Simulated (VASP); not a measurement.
Set up this calculation in VASP 6.6.1, as the native input.

* Task: electric field gradients
* Functional: PBE
* Potentials or basis: VASP PAW PBE potentials, release 64 (Al, N, C)
* Cutoff: 520 eV
* k mesh: 1 × 1 × 1, shifted
* Occupations: gaussian, width 0.01 eV
* Spin: collinear spin
* Fixed moment: 1 μB
* Dipole correction: no
* Further INCAR settings: ALGO = Normal; EDIFF = 1e-08; NBANDS = 90

The structure of Al16CN15 (a cell with a defect) lies in POSCAR:

```
Al16CN15
1.0
    6.2595139128      0.0000000578      0.0000000000
   -3.1297570064      5.4208980350      0.0000000000
    0.0000000000      0.0000000000     10.0348065929
Al N C
16 15 1
Direct
    0.3333333333      0.1666666667      0.2496176900
    0.1666666667      0.3333333333      0.4996176900
    0.3333333333      0.1666666667      0.7496176900
    0.1666666667      0.3333333333      0.9996176900
    0.3333333333      0.6666666667      0.2496176900
    0.1666666667      0.8333333333      0.4996176900
    0.3333333333      0.6666666667      0.7496176900
    0.1666666667      0.8333333333      0.9996176900
    0.8333333333      0.1666666667      0.2496176900
    0.6666666667      0.3333333333      0.4996176900
    0.8333333333      0.1666666667      0.7496176900
    0.6666666667      0.3333333333      0.9996176900
    0.8333333333      0.6666666667      0.2496176900
    0.6666666667      0.8333333333      0.4996176900
    0.8333333333      0.6666666667      0.7496176900
    0.6666666667      0.8333333333      0.9996176900
    0.3333333333      0.1666666667      0.4403823100
    0.1666666667      0.3333333333      0.1903823100
    0.3333333333      0.1666666667      0.9403823100
    0.1666666667      0.3333333333      0.6903823100
    0.3333333333      0.6666666667      0.4403823100
    0.1666666667      0.8333333333      0.1903823100
    0.3333333333      0.6666666667      0.9403823100
    0.1666666667      0.8333333333      0.6903823100
    0.8333333333      0.1666666667      0.4403823100
    0.6666666667      0.3333333333      0.1903823100
    0.8333333333      0.1666666667      0.9403823100
    0.6666666667      0.3333333333      0.6903823100
    0.6666666667      0.8333333333      0.1903823100
    0.8333333333      0.6666666667      0.9403823100
    0.6666666667      0.8333333333      0.6903823100
    0.8333333333      0.6666666667      0.4403823100
```

One way to write it, as run:

INCAR

```
SYSTEM = Al16CN15
PREC = Accurate
ENCUT = 520
EDIFF = 1E-8
ISMEAR = 0
SIGMA = 0.01
LREAL = .FALSE.
LASPH = .TRUE.
NELM = 200
ALGO = Normal
ISIF = 2
LWAVE = .FALSE.
LCHARG = .FALSE.
ISPIN = 2
MAGMOM = 0 0 0 0 0 0 0 0 0 0 0 0 0.03 0 0 0 0 0 0.01 0 0 0.06 0.02 0.04 0 0.04 0.02 0.06 0.04 0 0.05 0.35
LORBIT = 11
NUPDOWN = 1.0
GGA = PE
LEFG = .TRUE.
NBANDS = 90
GGA_COMPAT = .FALSE.
```

KPOINTS

```
Automatic mesh
0
Gamma
  1 1 1
  0.25 0.25 0.25
```

Potentials or basis: VASP PAW PBE potentials, release 64 (Al, N, C).

Run with:

```console
$ cat potpaw_PBE.64/Al/POTCAR potpaw_PBE.64/N/POTCAR potpaw_PBE.64/C/POTCAR > POTCAR
$ mpirun -np 1 vasp_std > vasp.out
```

It gave:

| Property | Result |
| --- | --- |
| Pressure | 1.7 GPa |
| Largest force | 1.145 eV/Å |
| Net moment | 1.00 μB per cell |
| Site moments | Al -0.00, +0.00, +0.04 (each value once); N -0.00, +0.00, +0.01, +0.04 (each value once); C +0.28 μB |
| Largest electric field gradient by atom | Al -0.5, +4.0, +2.9, +1.0, -16.5, +2.8, +7.3, +3.1 (each value once); N +5.7, -7.8, -6.8, -8.1, +6.2, +6.5, -7.2 (each value once); C +51.8 V/Å² |
| Valence electrons inside the program's atomic spheres | Al 0.80, 0.84, 0.81 (each value once); N 3.84, 3.83 (each value once); C 2.53 |

Caveat: the k points lie up to 0.58 Å⁻¹ apart; without QUAD_EFG the Cq values of the log hold for a quadrupole moment of 1 mb, not for the nuclei; the total moment is fixed, so each spin has its own Fermi level and the state may be an excited one.

Run time: 12 min on 1 thread of Intel(R) Xeon(R) Processor (Emerald Rapids), with other jobs on the host, peak memory 0.73 GiB.
